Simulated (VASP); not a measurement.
Input of a VASP 6.6.1 run:

Contents of INCAR:

```
SYSTEM = Cu
PREC = Accurate ; ENCUT = 520
EDIFF = 1E-6 ; ISMEAR = 0
SIGMA = 0.15 ; LREAL = .False.
LASPH = .True. ; NELM = 100
ALGO = Fast ; ISIF = 2
LWAVE = .False. ; LCHARG = .True.
GGA = PS ; LELF = .True.
LVHAR = .True. ; NBANDS = 18
```

Contents of KPOINTS:

```
Automatic mesh
0
Gamma
  20 20 18
  0 0 0
```

POSCAR

```
Cu
1.0
    1.3483111555     -3.9594664907      0.0000000000
    1.3483111555      3.9594664907      0.0000000000
    0.0000000000      0.0000000000      2.4675572805
Cu
2
Direct
    0.1338543804      0.8661456196      0.2500000000
    0.8661456196      0.1338543804      0.7500000000
```

Potentials or basis: VASP PAW PBE potentials, release 64 (Cu).

Command:

```sh
$ cat potpaw_PBE.64/Cu/POTCAR > POTCAR
$ mpirun -np 1 vasp_std > vasp.out
```

Problem. Estimate the band gap on the k mesh.

Solution. Zero (bands 11 and 12 overlap by 5.05 eV).

Problem. What does it give for the pressure?

Solution. -8.7 GPa.

Problem. Estimate the largest force.

Solution. 0.382 eV/Å.

Forces in eV/Å, atoms in the order of the input:
```
Cu   0.000 -0.382  0.000
Cu   0.000  0.382  0.000
```

Caveat: the cell differs from its parent crystal (normal strain along x +0.1100, normal strain along y +0.0000); the stress differs along the axes, from -18 to -3 GPa; the PAW data sets were made with another functional, which shifts forces and pressure a little.

Time and hardware: the PBEsol single point behind this (2 atoms in its input) needed 9.2 min on one MPI rank of Intel Xeon Platinum 8175M (Skylake/Cascade Lake). The host was shared with other jobs, which can slow a run.
